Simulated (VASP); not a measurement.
A run of VASP 6.6.1 is set up as follows.

INCAR

```
SYSTEM = Ir
PREC = Accurate
ENCUT = 600
EDIFF = 1E-8
ISMEAR = -1
SIGMA = 0.05
LREAL = .False.
LASPH = .True.
NELM = 80
ALGO = Normal
ISIF = 3
LWAVE = .False.
LCHARG = .True.
GGA = PS
IBRION = 6
NFREE = 2
POTIM = 0.015
NSW = 1
```

File KPOINTS:

```
regular mesh
0
Gamma
  24 24 24
  0 0 0
```

File POSCAR:

```
Ir
1.0
    0.0000000000      1.8997604892      1.8997604892
    1.8997604892      0.0000000000      1.8997604892
    1.8997604892      1.8997604892      0.0000000000
Ir
1
Direct
    0.0000000000      0.0000000000      0.0000000000
```

Potentials or basis: VASP PAW PBE potentials, release 64 (Ir).

The run is started by

```console
$ cat potpaw_PBE.64/Ir/POTCAR > POTCAR
$ mpirun -np 1 vasp_std > vasp.out
```

Q: Predict the elastic constants C11, C12, C44.

A: 722, 308, 309 GPa.

Q: Predict the Voigt bulk modulus.

A: 446 GPa.

Clamped-ion elastic tensor (GPa):
```
722 308 308   0   0   0
308 722 308   0   0   0
308 308 722   0   0   0
  0   0   0 309   0   0
  0   0   0   0 309   0
  0   0   0   0   0 309
```

Pressure term: the cell is under a pressure of 11.3 GPa, the mean of the first three numbers on OUTCAR's first "in kB" line. With IBRION = 6, VASP's tables follow a convention in which the nine constants of the upper-left block (C11, C12, …, C33) lack the cell's pressure, while stability, moduli and sound speeds follow from the slopes of stress against strain, which include it. So 11.3 GPa was added to those nine, and the others, such as C44, are unchanged. That makes C11 722 GPa in place of 710, and the Voigt bulk modulus 446 GPa in place of 434.

Caveat: the cell is under stress, which shifts elastic constants; the PAW data sets were made with another functional, which shifts forces and pressure a little.

Timing: the PBEsol elastic-constant run behind this took 27 min of wall time on one MPI rank of Intel Xeon Platinum 8488C (Sapphire Rapids). The host was shared with other jobs.
